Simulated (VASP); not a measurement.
# HgTe (P3_221) in VASP: notebook

Runs on HgTe. Level: LDA. Tasks: single point.

Program: VASP 6.6.1. These are calculated values, not measurements. Logs are shortened: lines on timing, memory, paths and dates and some standing lists are left out, and cuts for length are marked.

## Step 1: The cell of the first run

Symmetry: P3_221, No. 154, trigonal system. The conventional cell has a = 4.663 Å, b = 4.663 Å, c = 10.408 Å, α = 90.00°, β = 90.00°, γ = 120.00°. Hg (site symmetry 2) has 6 Te at 2.72 to 3.68 Å within 3.7 Å. Within 3.7 Å of Te (site symmetry 2) lie 6 Hg at 2.72 to 3.68 Å.

## Step 2: Single point, LDA

INCAR

```
SYSTEM = HgTe
PREC     = Accurate       ! precision mode
ENCUT    = 500            ! plane-wave cutoff, eV
EDIFF    = 1E-6           ! SCF threshold, eV
ISMEAR   = 0              ! smearing method
SIGMA    = 0.01           ! smearing width, eV
LREAL    = .FALSE.        ! projectors in reciprocal space
LASPH    = .TRUE.         ! aspherical terms in the spheres
NELM     = 120            ! most SCF steps
ALGO     = Normal         ! electronic algorithm
ISIF     = 2              ! what is computed and relaxed
LWAVE    = .FALSE.        ! write WAVECAR
LCHARG   = .FALSE.        ! write CHGCAR
GGA      = CA             ! functional
NBANDS   = 36             ! bands
GGA_COMPAT= .FALSE.
```

KPOINTS

```
Automatic mesh
0
G
  3 3 1
  0 0 0
```

POSCAR

```
HgTe
1.0
    4.6629260000      0.0000000000      0.0000000000
   -2.3314630000      4.0382120000      0.0000000000
    0.0000000000      0.0000000000     10.4080030000
Hg Te
3 3
Direct
    0.6883190000      0.6883190000      0.0000000000
    0.3116810000      0.0000000000      0.6666666667
    0.0000000000      0.3116810000      0.3333333333
    0.5137170000      0.5137170000      0.5000000000
    0.4862830000      0.0000000000      0.1666666667
    0.0000000000      0.4862830000      0.8333333333
```

Potentials or basis: VASP PAW LDA potentials, release 64 (Hg, Te).

Launch:

```sh
cat potpaw_LDA.64/Hg/POTCAR potpaw_LDA.64/Te/POTCAR > POTCAR
mpirun -np 1 vasp_std > vasp.out
```

OUTCAR:

```text
SYSTEM = HgTe
   PREC = Accurate
   ENCUT = 500
   EDIFF = 1E-6
   ISMEAR = 0
   LREAL = .FALSE.
   LASPH = .TRUE.
   NELM = 120
   ISIF = 2
   GGA = CA

 ion  position               nearest neighbor table
   1  0.688  0.688  0.000-   5 2.72   6 2.72   5 3.34   6 3.34   6 3.68   5 3.68
   2  0.312  0.000  0.667-   6 2.72   4 2.72   6 3.34   4 3.34   6 3.68   4 3.68
   3  0.000  0.312  0.333-   5 2.72   4 2.72   5 3.34   4 3.34   4 3.68   5 3.68
   4  0.514  0.514  0.500-   2 2.72   3 2.72   2 3.34   3 3.34   3 3.68   2 3.68
   5  0.486  0.000  0.167-   3 2.72   1 2.72   3 3.34   1 3.34   3 3.68   1 3.68
   6  0.000  0.486  0.833-   2 2.72   1 2.72   2 3.34   1 3.34   1 3.68   2 3.68

  LATTYP: Found a hexagonal cell.
 ALAT       =     4.6629260000
 C/A-ratio  =     2.2320755251

  Lattice vectors:

 A1 = (   4.6629260000,   0.0000000000,   0.0000000000)
 A2 = (  -2.3314630000,   4.0382120000,   0.0000000000)
 A3 = (   0.0000000000,   0.0000000000,  10.4080030000)

Analysis of symmetry for initial positions (statically):
=====================================================================
 Subroutine PRICEL returns:
 Original cell was already a primitive cell.

 Routine SETGRP: Setting up the symmetry group for a
 hexagonal supercell.

 Subroutine GETGRP returns: Found  6 space group operations
 (whereof  2 operations were pure point group operations)
 out of a pool of 24 trial point group operations.

The static configuration has the point symmetry C_2 .
 The point group associated with its full space group is D_3 .

Analysis of symmetry for dynamics (positions and initial velocities):
=====================================================================
 Subroutine PRICEL returns:
 Original cell was already a primitive cell.

 Routine SETGRP: Setting up the symmetry group for a
 hexagonal supercell.

 Subroutine GETGRP returns: Found  6 space group operations
 (whereof  2 operations were pure point group operations)
 out of a pool of 24 trial point group operations.

The dynamic configuration has the point symmetry C_2 .
 The point group associated with its full space group is D_3 .

 Subroutine INISYM returns: Found  6 space group operations
 (whereof  2 operations are pure point group operations),
 and found     1 'primitive' translations

----------------------------------------------------------------------------------------

                                     Primitive cell

  volume of cell :     195.9815

  direct lattice vectors                    reciprocal lattice vectors
     4.662926000  0.000000000  0.000000000     0.214457617  0.123817175  0.000000000
    -2.331463000  4.038212000  0.000000000     0.000000000  0.247634349  0.000000000
     0.000000000  0.000000000 10.408003000     0.000000000  0.000000000  0.096079911

  length of vectors
     4.662926000  4.662925678 10.408003000     0.247634332  0.247634349  0.096079911

  position of ions in fractional coordinates (direct lattice)
     0.688319000  0.688319000  0.000000000
     0.311681000  0.000000000  0.666666667
     0.000000000  0.311681000  0.333333333
     0.513717000  0.513717000  0.500000000
     0.486283000  0.000000000  0.166666667
     0.000000000  0.486283000  0.833333333

  ion indices of the primitive-cell ions
   primitive index   ion index
                 1           1
                 2           2
                 3           3
                 4           4
                 5           5
                 6           6

----------------------------------------------------------------------------------------

 KPOINTS: Automatic mesh

Automatic generation of k-mesh.
 Grid dimensions read from file:
 generate k-points for:    3    3    1

 Generating k-lattice:

  Cartesian coordinates                     Fractional coordinates (reciprocal lattice)
     0.071485872  0.041272392  0.000000000     0.333333333 -0.000000000  0.000000000
     0.000000000  0.082544783  0.000000000     0.000000000  0.333333333  0.000000000
     0.000000000  0.000000000  0.096079911     0.000000000  0.000000000  1.000000000

  Length of vectors
     0.082544777  0.082544783  0.096079911

  Shift w.r.t. Gamma in fractional coordinates (k-lattice)
     0.000000000  0.000000000  0.000000000

 Subroutine IBZKPT returns following result:
 ===========================================

 Found      3 irreducible k-points:

 Following reciprocal coordinates:
            Coordinates               Weight
  0.000000  0.000000  0.000000      1.000000
  0.333333 -0.000000  0.000000      6.000000
  0.333333  0.333333  0.000000      2.000000
   k-points           NKPTS =      3   k-points in BZ     NKDIM =      3   number of bands    NBANDS=     36
   number of dos      NEDOS =    301   number of ions     NIONS =      6
   total plane-waves  NPLWV = 103680
   dimension x,y,z NGX =    36 NGY =   36 NGZ =   80
   dimension x,y,z NGXF=    72 NGYF=   72 NGZF=  160
   ions per type =               3   3
   NGX,Y,Z   is equivalent  to a cutoff of  12.83, 12.83, 12.78 a.u.
   NGXF,Y,Z  is equivalent  to a cutoff of  25.67, 25.67, 25.56 a.u.
 SYSTEM =  HgTe
   PREC   = accura    normal or accurate (medium, high low for compatibility)
   ISTART =      0    job   : 0-new  1-cont  2-samecut
   ICHARG =      2    charge: 1-file 2-atom 10-const
   ISPIN  =      1    spin polarized calculation?
   LNONCOLLINEAR =      F non collinear calculations
   LSORBIT =      F    spin-orbit coupling
   LASPH  =      T    aspherical Exc in radial PAW
   ENCUT  =  500.0 eV  36.75 Ry    6.06 a.u.   8.50  8.50 18.98*2*pi/ulx,y,z
   NELM   =    120;   NELMIN=  2; NELMDL= -5     # of ELM steps
   EDIFF  = 0.1E-05   stopping-criterion for ELM
   LREAL  =      F    real-space projection
[... 7 lines left out ...]
   TEBEG  =    0.0;   TEEND  =   0.0 temperature during run
   PSTRESS=    0.0 pullay stress
   NELECT =      54.0000    total number of electrons
   NUPDOWN=      -1.0000    fix difference up-down
   EMIN   =  10.00;   EMAX   =-10.00  energy-range for DOS
   EFERMI =   0.00;   METHOD = LEGACY
   ISMEAR =     0;   SIGMA  =   0.01  broadening in eV -4-tet -1-fermi 0-gaus
   EFERMI_NEDOS =   21; number of points for ismear=-14 and -15
   IALGO  =     38    algorithm
   IMIX   =      4    mixing-type and parameters
     AMIX     =   0.40;   BMIX     =  1.00
     AMIX_MAG =   1.60;   BMIX_MAG =  1.00
  volume/ion in A,a.u.               =      32.66       220.42
  Fermi-wavevector in a.u.,A,eV,Ry     =   1.065290  2.013106 15.440465  1.134842
  Thomas-Fermi vector in A             =   2.200836
   LORBIT       =      0    0 simple, 1 ext, 2 COOP (PROOUT), +10 PAW based schemes
   GGA     = CA    functional components
   LHFCALC =     F    Hartree Fock is set to
   AEXX    =    0.0000 exact exchange contribution
   IVDW    =     0    specifies the selected vdW correction
   LEPSILON=     F    determine dielectric tensor
   LRPA    =     F    only Hartree local field effects (RPA)
 non-spin polarized calculation
 Gauss-broadening in eV      SIGMA  =   0.01
  energy-cutoff  :      500.00
  volume of cell :      195.98
 maximum number of plane-waves:      4975
 NGX is ok and might be reduce to    36
   NGX = 17   NGY = 17   NGZ = 37

 number of electron      54.0000001 magnetization

 Free energy of the ion-electron system (eV)
  ---------------------------------------------------
  ext. energy  EPLUGINS =         0.00000000
  ---------------------------------------------------
  free energy    TOTEN  =       -14.36178226 eV

  energy without entropy =      -14.36178226  energy(sigma->0) =      -14.36178226

 E-fermi :   2.9821     XC(G=0):  -9.4036

 val. band max:        2.8990493000   @ k =   0.0000   0.0000   0.0000
 cond. band min:       3.6501364666   @ k =   0.0000   0.0000   0.0000
 fundamental gap:      0.7510871666
 Fermi energy:         2.9821311584

 k-point     1 :       0.0000    0.0000    0.0000
  band No.  band energies     occupation
      1      -8.8534      2.00000
      2      -7.9979      2.00000
      3      -7.9979      2.00000
      4      -4.2697      2.00000
      5      -4.2697      2.00000
      6      -4.0103      2.00000
[... 28 lines left out ...]
     35       7.4513      0.00000
     36       8.1739      0.00000

 k-point     2 :       0.3333   -0.0000    0.0000
  band No.  band energies     occupation
      1      -8.4289      2.00000
      2      -7.9700      2.00000
      3      -7.8351      2.00000
      4      -4.2902      2.00000
      5      -4.2541      2.00000
      6      -3.9704      2.00000
[... 28 lines left out ...]
     35       8.4844      0.00000
     36       8.9199      0.00000

 k-point     3 :       0.3333    0.3333    0.0000
  band No.  band energies     occupation
      1      -8.1329      2.00000
      2      -7.8846      2.00000
      3      -7.8846      2.00000
      4      -4.2624      2.00000
      5      -4.2624      2.00000
      6      -3.8627      2.00000
[... 28 lines left out ...]
     35       8.2511      0.00000
     36       8.5849      0.00000

------------------------ aborting loop because EDIFF is reached ----------------------------------------

  FORCE on cell =-STRESS in cart. coord.  units (eV):
  Direction    XX          YY          ZZ          XY          YZ          ZX
  --------------------------------------------------------------------------------------
  -------------------------------------------------------------------------------------
  Total       -2.4663290     -2.4663286     -3.6478849      0.0000000     -0.0000000      0.0000000
  in kB      -20.1626006    -20.1625969    -29.8219932      0.0000000     -0.0000000      0.0000000
  external PRESSURE =     -23.3823969 kB  Pullay stress =       0.0000000 kB

 VOLUME and BASIS-vectors are now :
 -----------------------------------------------------------------------------
  energy-cutoff  :      500.00
  volume of cell :      195.98
      direct lattice vectors                 reciprocal lattice vectors
     4.662926000  0.000000000  0.000000000     0.214457617  0.123817175  0.000000000
    -2.331463000  4.038212000  0.000000000     0.000000000  0.247634349  0.000000000
     0.000000000  0.000000000 10.408003000     0.000000000  0.000000000  0.096079911

 POSITION                                       TOTAL-FORCE (eV/Angst)
 -----------------------------------------------------------------------------------
      1.60479      2.77958      0.00000        -0.021099     -0.036545      0.000000
      1.45335      0.00000      6.93867         0.042198      0.000000      0.000000
     -0.72667      1.25863      3.46933        -0.021099      0.036545     -0.000000
      1.19771      2.07450      5.20400        -0.042779     -0.074095     -0.000000
      2.26750      0.00000      1.73467         0.085557      0.000000      0.000000
     -1.13375      1.96371      8.67334        -0.042779      0.074095      0.000000
 -----------------------------------------------------------------------------------
    total drift:                                0.000003      0.000003     -0.000000

  FREE ENERGIE OF THE ION-ELECTRON SYSTEM (eV)
  ---------------------------------------------------
  free  energy   TOTEN  =       -14.3617822636 eV

  energy  without entropy=      -14.3617822636  energy(sigma->0) =      -14.36178226
```

Run time: 17 s. Hardware: 1 thread of Intel Xeon 8481C, shared host; peak memory 0.24 GiB.

Results:

| Property | Result |
| --- | --- |
| Free energy | -14.3618 eV |
| Pressure | -2.3 GPa |
| Largest force | 0.086 eV/Å |
| Band gap on the k mesh | 0.75 eV |

Forces on the atoms (eV/Å):
```
Hg  -0.021 -0.037  0.000
Hg   0.042  0.000  0.000
Hg  -0.021  0.037  0.000
Te  -0.043 -0.074  0.000
Te   0.086  0.000  0.000
Te  -0.043  0.074  0.000
```

Levels at points of the mesh, in eV from the valence-band top:
| k point | band 24 | band 25 | band 26 | band 27 | band 28 | band 29 | band 30 | band 31 |
| --- | --- | --- | --- | --- | --- | --- | --- | --- |
| (0.00, 0.00, 0.00) | -1.09 | -0.01 | 0.00 | 0.00 | 0.75 | 2.24 | 2.24 | 3.16 |

Caveat: the k points lie up to 0.60 Å⁻¹ apart; spin-orbit coupling is left out, which moves the levels of the heavy elements. A k mesh can miss the band edges.

(Part 1 of 2 ends here.)
